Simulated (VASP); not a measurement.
Runs of VASP 6.6.1 on C. The structure is that of space group R-3m (No. 166), or close to it. The cells are those of the table. 

| cell | pressure (GPa) | largest force (eV/Å) |
| --- | --- | --- |
| a = 3.817 Å, angles 39.5°, 2 atoms | -31.8 | 0.92 |
| a = 3.663 Å, angles 41.2°, 2 atoms | -32.9 | 0.87 |
| a = 3.530 Å, angles 38.6°, 2 atoms | 57.2 | 0.83 |
| a = 3.764 Å, angles 36.1°, 2 atoms | 52.4 | 0.91 |
| a = 3.621 Å, angles 38.6°, 2 atoms | (a) | 0.89 |
| a = 3.453 Å, angles 39.5°, 2 atoms | 59.1 | 0.80 |
| a = 3.608 Å, angles 37.7°, 2 atoms | (c) | 0.86 |
| a = 3.467 Å, angles 40.4°, 2 atoms | (b) | 0.83 |

Alike in all rows: task single point; level r2SCAN; potentials or basis VASP PAW PBE potentials, release 64 (C); no spin polarisation; k mesh 15 × 15 × 15; cutoff (eV) 520; smearing gaussian 0.05 eV.

**Question.** Fill in the values left out.

**Answer.** (a) 25.0; (b) 27.1; (c) 55.5.

Caveats: the PAW data sets were made with another functional, which shifts forces and pressure a little; the stress differs along the axes, from -47 to -0 GPa (at least some runs); the stress differs along the axes, from -50 to 1 GPa (at least some runs); the stress differs along the axes, from 2 to 85 GPa (at least some runs); the stress differs along the axes, from -1 to 79 GPa (at least some runs); the stress differs along the axes, from 1 to 37 GPa (at least some runs); the stress differs along the axes, from 3 to 87 GPa (at least some runs).

Time and hardware: 8 timed runs behind this (r2SCAN single point; inputs of 2 atoms) needed 2.7 to 3.6 min of wall time each (median 2.9 min), on one MPI rank of Intel Xeon 6975P-C (Granite Rapids). Launch command: `mpirun -np 1 vasp_std > vasp.out`. The hosts were shared with other jobs, which can slow a run.
